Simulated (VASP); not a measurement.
CaO:

```
Ca O
1.0
     0.00000    2.40356    2.40356
     2.40356    0.00000    2.40356
     2.40356    2.40356    0.00000
Ca O
1 1
Cartesian
  0.0000 0.0000 0.0000
  2.4036 2.4036 2.4036
```

Base run:

| Property | Result |
| --- | --- |
| Program | VASP 6.6.1 |
| Functional | PBEsol |
| Potentials or basis | VASP PAW PBE potentials, release 64 (Ca_sv, O) |
| Cutoff | 600 eV |
| k mesh | 8 × 8 × 8 |
| Occupations | methfessel-paxton, width 0.1 eV |
| Spin | no spin polarisation |

Its results: band gap on the k mesh 3.54 eV (least direct gap 3.91 eV); pressure -2.3 GPa.

Problem. After a change of settings the same cell gave: band gap on the k mesh 3.64 eV (least direct gap 4.01 eV); pressure 2.1 GPa. Which change was it?
A. functional from PBEsol to BLYP; occupations from methfessel-paxton, width 0.1 eV to gaussian, width 0.1 eV
B. functional from PBEsol to PBE; occupations from methfessel-paxton, width 0.1 eV to gaussian, width 0.01 eV
C. occupations from methfessel-paxton, width 0.1 eV to gaussian, width 0.1 eV
D. functional from PBEsol to revPBE; occupations from methfessel-paxton, width 0.1 eV to gaussian, width 0.1 eV

Solution. B.

Caveats: the PAW data sets were made with another functional, which shifts forces and pressure a little (at least some runs).

Wall time of the runs with 2 atoms in the input: PBE single point (2 runs), 15 s each; PBEsol single point (2 runs), 15 to 16 s each; revPBE single point, 16 s; BLYP single point, 21 s. They ran on one MPI rank of Intel Xeon Platinum 8259CL (Skylake/Cascade Lake). Launch command: `mpirun -np 1 vasp_std > vasp.out`. Each time covers all that its run computed. The hosts were shared, so the times are rough.
